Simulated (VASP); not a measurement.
Al: single point with LDA

The system is Al.

```
Al
1.0
     2.81245    0.00000    0.00000
    -1.40623    2.43566    0.00000
     0.00000    0.00000    4.86685
Al
2
Direct
  0.64867 0.32305 0.74975
  0.31506 0.65636 0.24954
```

This isn't the form of Al at room conditions, which is fcc.

```
Program                : VASP 6.6.1
Task                   : single point
Functional             : LDA
Potentials or basis    : VASP PAW LDA potentials, release 64 (Al)
Cutoff                 : 500 eV
k mesh                 : 7 × 7 × 4
Occupations            : fermi-dirac, width 0.1 eV
Spin                   : no spin polarisation
Dipole correction      : no
Further INCAR settings : ALGO = Normal; EDIFF = 1e-06; NBANDS = 10
```

* Pressure: -2.9 GPa
* Band gap on the k mesh: zero (bands 3 and 4 overlap by 6.27 eV)

Stress tensor (GPa, compression positive):
```
-0.96  0.00  0.00
 0.00 -0.96  0.00
 0.00  0.00 -6.75
```

Levels at points of the mesh, in eV from the Fermi level:
| k point | band 1 | band 2 | band 3 | band 4 | band 5 | band 6 | band 7 |
| --- | --- | --- | --- | --- | --- | --- | --- |
| (0.00, 0.00, 0.00) | -10.83 | -4.87 | -4.58 | 11.33 | 11.51 | 11.51 | 11.81 |
| (0.00, 0.00, 0.50) | -9.28 | -9.28 | 2.58 | 2.58 | 12.61 | 12.61 | 12.61 |

Run time: 14 s on 1 thread of Intel(R) Xeon(R) Processor (Emerald Rapids), on a shared host, peak memory 0.15 GiB.

Caveat: the k points lie up to 0.37 Å⁻¹ apart, too coarse for converged energies and pressures of a metal.
